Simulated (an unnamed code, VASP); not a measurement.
Mg3CdSe4 in VASP and in the unnamed code

```xyz
8
Lattice="4.2849 0.0000 0.0000 0.0000 4.2849 0.0000 0.0000 0.0000 11.9973" Properties=species:S:1:pos:R:3 pbc="T T T"
Mg    0.0000    0.0000    9.0530
Mg    2.1425    2.1425    0.0000
Mg    0.0000    0.0000    2.9443
Cd    2.1425    2.1425    5.9986
Se    2.1425    0.0000    1.4723
Se    0.0000    2.1425    4.3986
Se    2.1425    0.0000    7.5987
Se    0.0000    2.1425   10.5250
```

Alike in both runs: task relaxation of cell and atoms; functional PBE; k mesh 6 × 6 × 4; occupations gaussian, width 0.02 eV; no spin polarisation.

```csv
,VASP,unnamed code
version,VASP 6.6.1,unnamed code
potentials or method,"VASP PAW PBE potentials, release 64 (Mg, Cd, Se)","scalar-relativistic, plane waves, PAW"
plane-wave cutoff (eV),600,420
valence electrons in the cell,42,114
```

|  | VASP | unnamed code | unnamed code less VASP |
| --- | --- | --- | --- |
| gap on the k mesh at the Fermi level, each at its own relaxed structure (eV) | 1.87 | 1.87 | +0.003 |
| relaxed volume (Å³/atom) | 27.62 | 27.62 | -0.007 |
| relaxed length of the cell vector where the two differ most in proportion (Å) | 12.021 | 12.037 | +0.0168 |

VASP's potentials hold 42 valence electrons a cell and the unnamed code's 114, so a difference there can come from the potentials and not from the codes.

Time and hardware:

|  | VASP | unnamed code |
| --- | --- | --- |
| wall time | not given | 85 s |
| run on | 1 core | 1 thread |
| processor | Intel Xeon Platinum 8259CL (Skylake/Cascade Lake) | Intel Xeon 6975P-C (Granite Rapids) |
| launch command | `mpirun -np 1 vasp_std > vasp.out` | `dft run input.yaml --threads 1 --pin off --max-ram 2560MiB --backend cpu --events-out ev --progress --plain --runs-dir out` |

Each run was timed once on a shared host, so it is rough. The unnamed code's time covers its whole relaxation, of 4 steps. The unnamed code was a development build. These times show the scale of the cost.
